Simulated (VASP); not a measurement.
Here is a VASP 6.6.1 calculation.

INCAR

```
ALGO = Normal
EDIFF = 1E-7
ENCUT = 520
GGA = PS
ISIF = 2
ISMEAR = 0
LASPH = True
LCHARG = True
LELF = True
LREAL = False
LVHAR = True
LWAVE = False
NBANDS = 16
NELM = 60
PREC = Accurate
SIGMA = 0.15
```

KPOINTS

```
k-points
0
Gamma
  16 16 16
```

The input POSCAR:

```
CoSi2
1.0
    0.0000000000      2.6562539604      2.6562539604
    2.6562539604      0.0000000000      2.6562539604
    2.6562539604      2.6562539604      0.0000000000
Co Si
1 2
Direct
    0.0000000000      0.0000000000      0.0000000000
    0.2336983696      0.2336983696      0.2336983696
    0.7663016304      0.7663016304      0.7663016304
```

Potentials or basis: VASP PAW PBE potentials, release 64 (Co, Si).

Command:

```console
$ cat potpaw_PBE.64/Co/POTCAR potpaw_PBE.64/Si/POTCAR > POTCAR
$ mpirun -np 1 vasp_std > vasp.out
```

**Question.** Estimate the band gap on the k mesh.

**Answer.** Zero (an odd number of electrons rules out a gap without spin polarisation).

**Question.** What does it give for the pressure?

**Answer.** 4.3 GPa.

**Question.** Predict the largest force.

**Answer.** 2.126 eV/Å.

Stress tensor (GPa, compression positive):
```
4.28 8.41 8.41
8.41 4.28 8.41
8.41 8.41 4.28
```

Caveat: the cell differs from its parent crystal (atoms displaced along a vibrational mode); the cell stands under pressure; the PAW data sets were made with another functional, which shifts forces and pressure a little; the run has no spin polarisation. Spin polarisation is off, so any magnetic state and its effect on volume and gap are missing.

Run time: the PBEsol single point behind this (3 atoms in its input) took 6 min on one MPI rank of Intel Xeon 8259CL. The host was shared, so the time is rough.
